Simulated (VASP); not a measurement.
Input of a VASP 6.6.1 run:

Contents of INCAR:

```
PREC = Accurate
ENCUT = 600
EDIFF = 1E-8
ISMEAR = 0
SIGMA = 0.01
LREAL = F
LASPH = T
NELM = 80
ALGO = Normal
ISIF = 3
LWAVE = F
LCHARG = T
NBANDS = 16
IBRION = 6
NFREE = 2
POTIM = 0.015
NSW = 1
```

The input KPOINTS:

```
Automatic mesh
0
Gamma
  8 8 8
```

Contents of POSCAR:

```
ZnSe
1.0
    0.0000000000      2.7379037172      2.7379037172
    2.7379037172      0.0000000000      2.7379037172
    2.7379037172      2.7379037172      0.0000000000
Zn Se
1 1
Direct
    0.0000000000      0.0000000000      0.0000000000
    0.7500000000      0.7500000000      0.7500000000
```

Potentials or basis: VASP PAW LDA potentials, release 64 (Zn, Se).

Command:

```bash
$ cat potpaw_LDA.64/Zn/POTCAR potpaw_LDA.64/Se/POTCAR > POTCAR
$ mpirun -np 1 vasp_std > vasp.out
```

Problem. Estimate the elastic constants C11, C12, C44.

Solution. 116, 79, 43 GPa.

Problem. What does it give for the Voigt bulk modulus?

Solution. 91 GPa.

Problem. Predict the highest phonon frequency at Γ, LO-TO splitting left out.

Solution. 239 cm⁻¹.

Phonon frequencies in cm⁻¹ (negative: imaginary):
| q point | frequencies |
| --- | --- |
| (0.000, 0.000, 0.000) | 0 0 0 239 239 239 |

On the elastic constants: the cell is under a pressure of 4.4 GPa, the mean of the first three numbers on the first "in kB" line of OUTCAR. By the convention of its IBRION = 6 tables, VASP leaves the pressure out of the nine constants of the upper-left block (C11, C12, …, C33). The slopes of stress against strain, which give the moduli and decide stability, include it. So 4.4 GPa was added to those nine, and the others, such as C44, are unchanged. That makes C11 116 GPa in place of 111, and the Voigt bulk modulus 91 GPa in place of 87.

Caveat: the cell is under stress, which shifts elastic constants.

Time and hardware: the LDA elastic-constant run behind this (2 atoms in its input) took 5.2 min of wall time on one MPI rank of Intel Xeon 6975P-C (Granite Rapids). The host was shared, so the time is rough.
